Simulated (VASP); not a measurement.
# ZrMo59S119 (a cell with a defect) in VASP: further runs, part 2 of 2

VASP 6.6.1. The steps go on from the part before.

### Step 4. Single point, PBE

Contents of INCAR:

```
SYSTEM = ZrMo59S119
ALGO     = Normal         ! electronic algorithm
EDIFF    = 1E-6           ! SCF threshold, eV
ENCUT    = 400            ! plane-wave cutoff, eV
GGA      = PE             ! functional
GGA_COMPAT= .FALSE.      
ISIF     = 2              ! what is computed and relaxed
ISMEAR   = -1             ! smearing method
LASPH    = .TRUE.         ! aspherical terms in the spheres
LCHARG   = .FALSE.        ! write CHGCAR
LREAL    = Auto         
LUSENCCL = .FALSE.      
LWAVE    = .FALSE.        ! write WAVECAR
NBANDS   = 871            ! bands
NELM     = 120            ! most SCF steps
PREC     = Accurate       ! precision mode
SIGMA    = 0.01           ! smearing width, eV
```

Contents of KPOINTS:

```
k-points
0
G
  1 1 1
  0 0 0
```

Contents of POSCAR:

```
ZrMo59S119
1.0
   15.6116446600      0.0000001400      0.0000000000
   -0.0000001500     16.2240970400      0.0000000000
    0.0000000000      0.0000000000     12.0827026900
Mo S Zr
59 119 1
Direct
    0.0000491321      0.2224722887      0.2513143854
    0.0999757580      0.0560510076      0.2508985016
   -0.0001518727      0.1112958703      0.7503156564
    0.0998772439      0.2779386720      0.7502233757
    0.0008637196      0.5562440226      0.2510539304
    0.1001832986      0.3894484834      0.2512713486
[... 171 lines left out ...]
    0.9001575073      0.9448754428      0.1203584196
    0.5954055634      0.5579160982      0.2508132558
```

Potentials or basis: VASP PAW PBE potentials, release 64 (Mo_sv, S, Zr_sv).

Run with:

```console
> cat potpaw_PBE.64/Mo_sv/POTCAR potpaw_PBE.64/S/POTCAR potpaw_PBE.64/Zr_sv/POTCAR > POTCAR
> mpirun -np 1 vasp_gam > vasp.out
```

OUTCAR:

```text
SYSTEM = ZrMo59S119
   EDIFF = 1E-6
   ENCUT = 400
   GGA = PE
   ISIF = 2
   ISMEAR = -1
   LASPH = .TRUE.
   LREAL = Auto
   NELM = 120
   PREC = Accurate

 ion  position               nearest neighbor table
   1  0.000  0.222  0.251-  62 2.39  66 2.39 162 2.39 158 2.39  67 2.39  63 2.39   2 3.12  48 3.12
                            53 3.12  13 3.13  49 3.13   6 3.13
   2  0.100  0.056  0.251-  62 2.39  90 2.39  66 2.39  83 2.39  79 2.39  86 2.39  14 3.12   1 3.12
                            49 3.12   9 3.12  21 3.12  13 3.13
   3  1.000  0.111  0.750-  60 2.39 156 2.39  65 2.39  61 2.39 160 2.39  64 2.39   4 3.12  15 3.12
                            50 3.12  12 3.12  51 3.12  59 3.12
   4  0.100  0.278  0.750-  60 2.39  88 2.39  84 2.39  73 2.39  69 2.39  64 2.39   7 3.12  15 3.12
                             3 3.12  19 3.12  16 3.12  51 3.12
   5  0.001  0.556  0.251-  75 2.39 170 2.39 166 2.39  71 2.39  70 2.39  74 2.39  52 3.11  17 3.11
                            10 3.11   6 3.12  57 3.13  53 3.14
   6  0.100  0.389  0.251-  98 2.39  70 2.39  74 2.39  67 2.39  63 2.39  94 2.39   5 3.12  13 3.12
                            17 3.13   1 3.13  53 3.13  18 3.13
   7  1.000  0.445  0.750-  72 2.39 164 2.39  69 2.39  73 2.39  68 2.39 168 2.39   8 3.12  51 3.12
                             4 3.12  55 3.12  19 3.12  54 3.12
   8  0.100  0.611  0.750-  68 2.39  96 2.39  81 2.39  77 2.39  72 2.39  92 2.39   7 3.12  19 3.12
                            23 3.12  55 3.12  11 3.12  20 3.12
   9  0.000  0.889  0.250-  79 2.39  83 2.39  78 2.39 178 2.39  82 2.39 174 2.39  49 3.11  21 3.11
[... 218 lines left out ...]
 177  0.801  0.779  0.120-  45 2.39  56 2.39  57 2.39
 178  0.900  0.945  0.120-  49 2.39   9 2.39  56 2.39
 179  0.595  0.558  0.251- 122 2.48 146 2.49 145 2.49 142 2.49 141 2.49  29 3.07  34 3.07  45 3.14
                            30 3.14  52 3.22  41 3.22

  LATTYP: Found a simple orthorhombic cell.
 ALAT       =    12.0827026900
 B/A-ratio  =     1.2920656132
 C/A-ratio  =     1.3427539729

  Lattice vectors:

 A1 = (   0.0000000000,   0.0000000000,  12.0827026900)
 A2 = (  15.6116446600,   0.0000001400,   0.0000000000)
 A3 = (  -0.0000001500,  16.2240970400,   0.0000000000)

Analysis of symmetry for initial positions (statically):
[... 204 lines left out ...]
   LEPSILON=     F    determine dielectric tensor
   LRPA    =     F    only Hartree local field effects (RPA)
 non-spin polarized calculation
  energy-cutoff  :      400.00
  volume of cell :     3060.37
 maximum number of plane-waves:     27791
 NGX is ok and might be reduce to   108
   NGX = 51   NGY = 53   NGZ = 39

 number of electron    1552.0000374 magnetization

 Free energy of the ion-electron system (eV)
  ---------------------------------------------------
  ext. energy  EPLUGINS =         0.00000000
  ---------------------------------------------------
  free energy    TOTEN  =     -1295.05321116 eV

  energy without entropy =    -1295.05321097  energy(sigma->0) =    -1295.05321106

 E-fermi :   7.9709     XC(G=0): -11.0790

 val. band max:        7.8202829632   @ k =   0.0000   0.0000   0.0000
 cond. band min:       8.1214834844   @ k =   0.0000   0.0000   0.0000
 fundamental gap:      0.3012005212
 Fermi energy:         7.9708836427

 k-point     1 :       0.0000    0.0000    0.0000
  band No.  band energies     occupation
      1     -53.4951      2.00000
      2     -53.4821      2.00000
      3     -53.4815      2.00000
      4     -53.4811      2.00000
      5     -53.4785      2.00000
      6     -53.4694      2.00000
[... 780 lines left out ...]
    787       9.1920      0.00000
    788       9.2301      0.00000
 [bands above 788 left out]

------------------------ aborting loop because EDIFF is reached ----------------------------------------

  FORCE on cell =-STRESS in cart. coord.  units (eV):
  Direction    XX          YY          ZZ          XY          YZ          ZX
  --------------------------------------------------------------------------------------
  -------------------------------------------------------------------------------------
  Total      131.9155495    131.6871184     84.2329425     -0.6860980     -0.0804227      0.0900114
  in kB       69.0610681     68.9414788     44.0980385     -0.3591894     -0.0421033      0.0471232
  external PRESSURE =      60.7001951 kB  Pullay stress =       0.0000000 kB

 VOLUME and BASIS-vectors are now :
 -----------------------------------------------------------------------------
  energy-cutoff  :      400.00
  volume of cell :     3060.37
      direct lattice vectors                 reciprocal lattice vectors
    15.611644660  0.000000140  0.000000000     0.064054750  0.000000001 -0.000000000
    -0.000000150 16.224097040  0.000000000    -0.000000001  0.061636712  0.000000000
     0.000000000  0.000000000 12.082702690     0.000000000 -0.000000000  0.082762940

 POSITION                                       TOTAL-FORCE (eV/Angst)
 -----------------------------------------------------------------------------------
      0.00077      3.60941      3.03656         0.000649     -0.000253     -0.000662
      1.56079      0.90938      3.03153         0.002256     -0.001758     -0.000296
     15.60927      1.80568      9.06584         0.000006      0.000412     -0.000275
      1.55925      4.50930      9.06473        -0.001200      0.000320     -0.000140
      0.01348      9.02456      3.03341         0.002734      0.001860      0.000028
      1.56403      6.31845      3.03604         0.001534     -0.000135      0.000465
[... 171 lines left out ...]
     14.05294     15.32975      1.45426        -0.000032      0.000524      0.012673
      9.29526      9.05169      3.03050        -0.002199     -0.000246     -0.006775
 -----------------------------------------------------------------------------------
    total drift:                                0.008991     -0.009459     -0.003586

  FREE ENERGIE OF THE ION-ELECTRON SYSTEM (eV)
  ---------------------------------------------------
  free  energy   TOTEN  =     -1295.0532111560 eV

  energy  without entropy=    -1295.0532109709  energy(sigma->0) =    -1295.05321106
```

OSZICAR:

```text
N       E                     dE             d eps       ncg     rms          rms(c)
DAV:   1     0.196062897893E+05    0.19606E+05   -0.83558E+05  1942   0.148E+03
DAV:   2     0.731792168970E+03   -0.18874E+05   -0.18404E+05  2125   0.461E+02
DAV:   3    -0.125946486314E+04   -0.19913E+04   -0.19155E+04  2172   0.130E+02
[... 13 lines left out ...]
DAV:  17    -0.129505319575E+04   -0.10845E-04   -0.29764E-04  2276   0.222E-02    0.776E-02
DAV:  18    -0.129505320840E+04   -0.12655E-04   -0.59187E-05  2260   0.995E-03    0.487E-02
DAV:  19    -0.129505321182E+04   -0.34132E-05   -0.12415E-05  1988   0.427E-03    0.307E-02
DAV:  20    -0.129505321149E+04    0.32975E-06   -0.11527E-05  1956   0.402E-03    0.111E-02
DAV:  21    -0.129505321116E+04    0.33173E-06   -0.33488E-06  1460   0.256E-03
   1 F= -.12950532E+04 E0= -.12950532E+04  d E =-.185063E-06
```

stdout:

```text
Offloading initialized ...    1 GPUs detected
 POSCAR found type information on POSCAR MoS Zr
 POSCAR found :  3 types and     179 ions
 scaLAPACK will be used selectively (only on CPU)
 LDA part: xc-table for (Slater+PW92), standard interpolation
 POSCAR, INCAR and KPOINTS ok, starting setup
 FFT: planning ... GRIDC
 FFT: planning ... GRID_SOFT
 FFT: planning ... GRID
 WAVECAR not read
 entering main loop
```

Run time: 4.2 min. Hardware: 1 × NVIDIA H100 80GB with 1 thread of AMD EPYC 7R13 (Zen 3), shared host; peak memory 2.4 GiB.

Results:

| Item | Value |
| --- | --- |
| Free energy | -1295.0532 eV |
| Pressure | 6.1 GPa |
| Largest force | 0.017 eV/Å |

Caveat: the k points lie up to 0.52 Å⁻¹ apart.

### Step 5. Single point, PBE

Contents of INCAR:

```
SYSTEM = ZrMo59S119
  ALGO = Normal
  EDIFF = 1E-6
  ENCUT = 400
  GGA = PE
  GGA_COMPAT = .False.
  ISIF = 2
  ISMEAR = -1
  LASPH = .True.
  LCHARG = .False.
  LREAL = Auto
  LUSENCCL = .False.
  LWAVE = .False.
  NBANDS = 871
  NELM = 120
  PREC = Accurate
  SIGMA = 0.01
```

Contents of KPOINTS:

```
k-points
0
Gamma
  1 1 1
  0 0 0
```

Contents of POSCAR:

```
ZrMo59S119
1.0
   15.6116446600      0.0000001400      0.0000000000
   -0.0000001500     16.2240970400      0.0000000000
    0.0000000000      0.0000000000     12.0827026900
Mo S Zr
59 119 1
Direct
   -0.0006178059      0.2218856304      0.2494066996
    0.1000778613      0.0548368260      0.2494179553
   -0.0002355923      0.1111737063      0.7495977707
    0.0995226368      0.2777490159      0.7496951826
   -0.0000279866      0.5558232904      0.2497005908
    0.0980505316      0.3880450154      0.2498145554
[... 171 lines left out ...]
    0.9021355180      0.9450296578      0.1188947570
    0.6011567191      0.5550300823      0.2585095471
```

Run with:

```console
> cat potpaw_PBE.64/Mo_sv/POTCAR potpaw_PBE.64/S/POTCAR potpaw_PBE.64/Zr_sv/POTCAR > POTCAR
> mpirun -np 1 vasp_gam > vasp.out
```

It took 4.5 min on 1 × NVIDIA H100 80GB with 1 thread of AMD EPYC 7R13 (Zen 3), shared host; peak memory 2.4 GiB.

It converged, with:

```
Free energy   : -1294.4145 eV
Pressure      : 6.2 GPa
Largest force : 1.456 eV/Å
```

Stress tensor (GPa, compression positive):
```
 7.09  0.05 -0.02
 0.05  7.15  0.01
-0.02  0.01  4.50
```

Levels at points of the mesh, in eV from the Fermi level:
| k point | band 772 | band 773 | band 774 | band 775 | band 776 | band 777 | band 778 | band 779 | band 780 | band 781 |
| --- | --- | --- | --- | --- | --- | --- | --- | --- | --- | --- |
| (0.00, 0.00, 0.00) | -0.73 | -0.54 | -0.47 | -0.45 | -0.08 | 0.08 | 0.68 | 0.85 | 0.87 | 0.96 |

Caveat: the k points lie up to 0.52 Å⁻¹ apart.

### Step 6. The runs side by side

| cell | pressure (GPa) | largest force (eV/Å) |
| --- | --- | --- |
| as given, atomic positions A | 6.1 | 0.02 |
| as given, atomic positions B | 6.1 | 0.02 |
| as given, atomic positions C | 6.2 | 1.46 |

Alike in all rows: task single point; level PBE; potentials or basis VASP PAW PBE potentials, release 64 (Mo_sv, S, Zr_sv); no spin polarisation; k mesh 1 × 1 × 1; cutoff (eV) 400; smearing fermi-dirac 0.01 eV.

Caveats: all runs use coarse meshes.

Total energies depend on the potentials used, so only differences within one code and one set of settings carry meaning.
